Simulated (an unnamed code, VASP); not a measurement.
# Two plane-wave programs on Pt

```
Pt
1.0
     5.57447    0.00001    0.01356
    -2.78722    4.82763   -0.01356
    -1.38799    0.80136    2.30930
Pt
4
Direct
  0.00000 0.50000 0.00000
  0.50000 0.50000 0.00000
  0.00000 0.00000 0.00000
  0.50000 0.00000 0.00000
```

Change from the starting cell: band edges of the strained film's bulk.

Alike in both runs: task single point; functional PBE; k mesh 9 × 9 × 15; occupations gaussian, width 0.1 eV; no spin polarisation.

|  | VASP | unnamed code |
| --- | --- | --- |
| version | VASP 6.6.1 | unnamed code |
| potentials or method | VASP PAW PBE potentials, release 64 (Pt) | scalar-relativistic, plane waves, PAW |
| plane-wave cutoff (eV) | 500 | 420 |
| valence electrons in the cell | 40 | 72 |

|  | VASP | unnamed code | unnamed code less VASP |
| --- | --- | --- | --- |
| gap on the k mesh at the Fermi level (eV) | none | none | - |
| pressure (GPa) | 0.8 | 1.3 | +0.48 |
| traceless stress, the component that is largest in VASP (GPa) | -1.33 | -1.31 | +0.016 |

A gap of «none» marks a metal or a gap that the smearing closes. VASP's potentials hold 40 valence electrons a cell and the unnamed code's 72, so a difference there can come from the potentials and not from the codes.

Neither program's run includes spin-orbit coupling.

Run times:

- unnamed code: 3.4 s of wall time on 8 threads of an Intel Xeon Platinum 8488C (Sapphire Rapids), started by `dft run input.yaml --threads 8 --pin off --max-ram 20480MiB --backend cpu --events-out ev --progress --plain --runs-dir out`.

Each time is that of a single run on a shared host, so it is rough. A time includes anything else that the run computed. The unnamed code was a development build. These times show the scale of the cost.
